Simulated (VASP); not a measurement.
# Te2Mo (P6_3/mmc) in VASP: further runs, part 2 of 2

VASP 6.6.1. Earlier steps stand in the parts before.

### 5 Single point, r2SCAN+D3(BJ) (25.99 Å³/atom)

This run uses another cell than the first one, of 25.99 Å³/atom.

Contents of POSCAR:

```
Te2Mo
1.0
    3.5483548359      0.0000000000      0.0000000000
   -1.7741774180      3.0729654295      0.0000000000
    0.0000000000      0.0000000000     14.3011054034
Te Mo
4 2
Direct
    0.3333333333      0.6666666667      0.6246969445
    0.6666666667      0.3333333333      0.1246969445
    0.3333333333      0.6666666667      0.8753030555
    0.6666666667      0.3333333333      0.3753030555
    0.3333333333      0.6666666667      0.2500000000
    0.6666666667      0.3333333333      0.7500000000
```

Contents of INCAR.step1:

```
SYSTEM = Te2Mo
ALGO = Normal
EDIFF = 1E-4
ENCUT = 520
GGA = PE
ISMEAR = 0
LASPH = .True.
LCHARG = .False.
LREAL = .False.
LWAVE = .True.
NBANDS = 35
NELM = 100
PREC = Accurate
SIGMA = 0.05
```

Contents of INCAR.step2:

```
SYSTEM = Te2Mo
ALGO = Normal
EDIFF = 1E-6
ENCUT = 520
ISIF = 2
ISMEAR = 0
ISTART = 1
IVDW = 12
LASPH = .True.
LCHARG = .False.
LMIXTAU = .True.
LREAL = .False.
LWAVE = .False.
METAGGA = R2SCAN
NBANDS = 35
NELM = 100
PREC = Accurate
SIGMA = 0.05
VDW_A1 = 0.49484001
VDW_A2 = 5.73083694
VDW_S6 = 1.0
VDW_S8 = 0.78981345
```

Contents of KPOINTS:

```
k-points
0
Gamma
  8 8 2
  0 0 0
```

Launch:

```sh
cat potpaw_PBE.64/Te/POTCAR potpaw_PBE.64/Mo_sv/POTCAR > POTCAR
cp INCAR.step1 INCAR
mpirun -np 1 vasp_std > vasp.out
cp INCAR.step2 INCAR
mpirun -np 1 vasp_std > vasp.out
```

It took 5.5 min on 1 thread of Intel Xeon 8259CL, shared host; peak memory 0.33 GiB.

It converged, with:

- Free energy: -157.0979 eV
- Pressure: -0.5 GPa
- Largest force: 0.026 eV/Å
- Band gap on the k mesh: 1.00 eV (least direct gap 1.27 eV)
- Dispersion energy per atom: -0.241 eV

Forces on the atoms (eV/Å):
```
Te   0.000  0.000 -0.026
Te   0.000  0.000 -0.026
Te   0.000  0.000  0.026
Te   0.000  0.000  0.026
Mo   0.000  0.000  0.000
Mo   0.000  0.000  0.000
```

Stress tensor (GPa, compression positive):
```
-0.56  0.00  0.00
 0.00 -0.56  0.00
 0.00  0.00 -0.46
```

Levels at points of the mesh, in eV from the valence-band top:
```
           k point  band 23  band 24  band 25  band 26  band 27  band 28  band 29  band 30
(0.00, 0.00, 0.00)    -1.13    -0.93    -0.55     0.00     3.00     3.00     3.09     3.09
(0.50, 0.00, 0.00)    -0.97    -0.93    -0.70    -0.50     1.32     1.37     1.60     1.85
(0.00, 0.00, 0.50)    -1.15    -1.15    -0.13    -0.13     3.03     3.03     3.03     3.03
(0.50, 0.00, 0.50)    -0.93    -0.93    -0.60    -0.60     1.34     1.34     1.73     1.73
```

Caveat: the PAW data sets were made with another functional, which shifts forces and pressure a little; spin-orbit coupling is left out, which moves the levels of the heavy elements.

### 6 Single point, r2SCAN+D3(BJ) (26.50 Å³/atom)

This run uses another cell than the first one, of 26.50 Å³/atom.

Contents of POSCAR:

```
Te2Mo
1.0
    3.5569782415      0.0000000000      0.0000000000
   -1.7784891208      3.0804335179      0.0000000000
    0.0000000000      0.0000000000     14.5109031532
Te Mo
4 2
Direct
    0.3333333333      0.6666666667      0.6265847893
    0.6666666667      0.3333333333      0.1265847893
    0.3333333333      0.6666666667      0.8734152107
    0.6666666667      0.3333333333      0.3734152107
    0.3333333333      0.6666666667      0.2500000000
    0.6666666667      0.3333333333      0.7500000000
```

Contents of INCAR.step1:

```
PREC = Accurate
ENCUT = 520
ISMEAR = 0
SIGMA = 0.05
LREAL = False
LASPH = True
NELM = 60
NBANDS = 35
GGA = PE
ALGO = Normal
EDIFF = 1E-4
LWAVE = True
LCHARG = False
```

Contents of INCAR.step2:

```
PREC = Accurate
ENCUT = 520
EDIFF = 1E-6
ISMEAR = 0
SIGMA = 0.05
LREAL = False
LASPH = True
NELM = 60
ALGO = Normal
ISIF = 2
LWAVE = False
LCHARG = True
METAGGA = R2SCAN
LMIXTAU = True
IVDW = 12
VDW_S6 = 1.0
VDW_S8 = 0.78981345
VDW_A1 = 0.49484001
VDW_A2 = 5.73083694
LELF = True
LVHAR = True
NBANDS = 35
ISTART = 1
```

Contents of KPOINTS:

```
Automatic mesh
0
Gamma
  8 8 2
```

Potentials or basis: VASP PAW PBE potentials, release 64 (Te, Mo_sv).

Launch:

```sh
cat potpaw_PBE.64/Te/POTCAR potpaw_PBE.64/Mo_sv/POTCAR > POTCAR
cp INCAR.step1 INCAR
mpirun -np 1 vasp_std > vasp.out
cp INCAR.step2 INCAR
mpirun -np 1 vasp_std > vasp.out
```

Run time: 5.6 min. Hardware: 1 thread of Intel Xeon 8259CL, shared host; peak memory 0.33 GiB.

It converged, with:

```
Free energy                : -157.0815 eV
Pressure                   : -1.0 GPa
Largest force              : 0.026 eV/Å
Band gap on the k mesh     : 1.06 eV (least direct gap 1.27 eV)
Dispersion energy per atom : -0.237 eV
```

Forces in eV/Å, atoms in the order of the input:
```
Te   0.000  0.000 -0.026
Te   0.000  0.000 -0.026
Te   0.000  0.000  0.026
Te   0.000  0.000  0.026
Mo   0.000  0.000  0.000
Mo   0.000  0.000  0.000
```

Stress tensor (GPa, compression positive):
```
-1.02  0.00  0.00
 0.00 -1.02  0.00
 0.00  0.00 -0.92
```

Levels at points of the mesh, in eV from the valence-band top:
```tsv
k point	band 24	band 25	band 26	band 27	band 28	band 29
(0.00, 0.00, 0.00)	-0.85	-0.63	0.00	3.02	3.02	3.10
(0.50, 0.00, 0.00)	-0.88	-0.66	-0.49	1.35	1.39	1.63
(0.00, 0.00, 0.50)	-1.11	-0.14	-0.14	3.05	3.05	3.05
(0.50, 0.00, 0.50)	-0.88	-0.58	-0.58	1.37	1.37	1.75
```

Caveat: the PAW data sets were made with another functional, which shifts forces and pressure a little; spin-orbit coupling is left out, which moves the levels of the heavy elements.

### 7 The runs side by side

| cell | gap on the mesh (eV) | pressure (GPa) | largest force (eV/Å) |
| --- | --- | --- | --- |
| a = 3.509, b = 3.509, c = 13.761 Å, angles 90.0, 90.0, 120.0°, 6 atoms, atomic positions A | 0.83 | 1.8 | 0.03 |
| a = 3.524, b = 3.524, c = 13.928 Å, angles 90.0, 90.0, 120.0°, 6 atoms, atomic positions B | 0.89 | 0.9 | 0.03 |
| a = 3.538, b = 3.538, c = 14.106 Å, angles 90.0, 90.0, 120.0°, 6 atoms, atomic positions C | 0.94 | 0.1 | 0.03 |
| a = 3.548, b = 3.548, c = 14.301 Å, angles 90.0, 90.0, 120.0°, 6 atoms, atomic positions D | 1.00 | -0.5 | 0.03 |
| a = 3.557, b = 3.557, c = 14.511 Å, angles 90.0, 90.0, 120.0°, 6 atoms, atomic positions E | 1.06 | -1.0 | 0.03 |

Alike in all rows: task single point; level r2SCAN+D3(BJ); potentials or basis VASP PAW PBE potentials, release 64 (Te, Mo_sv); no spin polarisation; k mesh 8 × 8 × 2; cutoff (eV) 520; smearing gaussian 0.05 eV.

Caveats: the PAW data sets were made with another functional, which shifts forces and pressure a little; spin-orbit coupling is left out, which moves the levels of the heavy elements.

Total energies depend on the potentials used, so only differences within one code and one set of settings carry meaning.

### 8 How close it comes

Step 3. Against the measured gap of Te2Mo, 0.88 eV (indirect; 300 K; quoted in “Broadband infrared study of pressure-tunable Fano resonance and metallization transition in 2H-MoTe2”, 2022, pmc:9569381), the calculated 0.89 eV is off by +0.01 eV. Spin-orbit coupling on Mo, Te is left out. The value is that of r2SCAN+D3(BJ) on a finite k mesh, which can miss the band edges, without temperature or zero-point motion.

Step 4. Measured gap of Te2Mo: 0.88 eV (indirect; 300 K; quoted in “Broadband infrared study of pressure-tunable Fano resonance and metallization transition in 2H-MoTe2”, 2022, pmc:9569381). This calculation gives 0.94 eV (+0.06 eV). Spin-orbit coupling on Mo, Te is left out. The value is that of r2SCAN+D3(BJ) on a finite k mesh, which can miss the band edges, without temperature or zero-point motion.

Step 5. A measured gap of Te2Mo is 0.88 eV (indirect; 300 K; quoted in “Broadband infrared study of pressure-tunable Fano resonance and metallization transition in 2H-MoTe2”, 2022, pmc:9569381); the calculated 1.00 eV misses it by +0.12 eV. Spin-orbit coupling on Mo, Te is left out. The value is that of r2SCAN+D3(BJ) on a finite k mesh, which can miss the band edges, without temperature or zero-point motion.

Step 6. A measured gap of Te2Mo is 0.88 eV (indirect; 300 K; quoted in “Broadband infrared study of pressure-tunable Fano resonance and metallization transition in 2H-MoTe2”, 2022, pmc:9569381); the calculated 1.06 eV misses it by +0.18 eV. Spin-orbit coupling on Mo, Te is left out. The value is that of r2SCAN+D3(BJ) on a finite k mesh, which can miss the band edges, without temperature or zero-point motion.
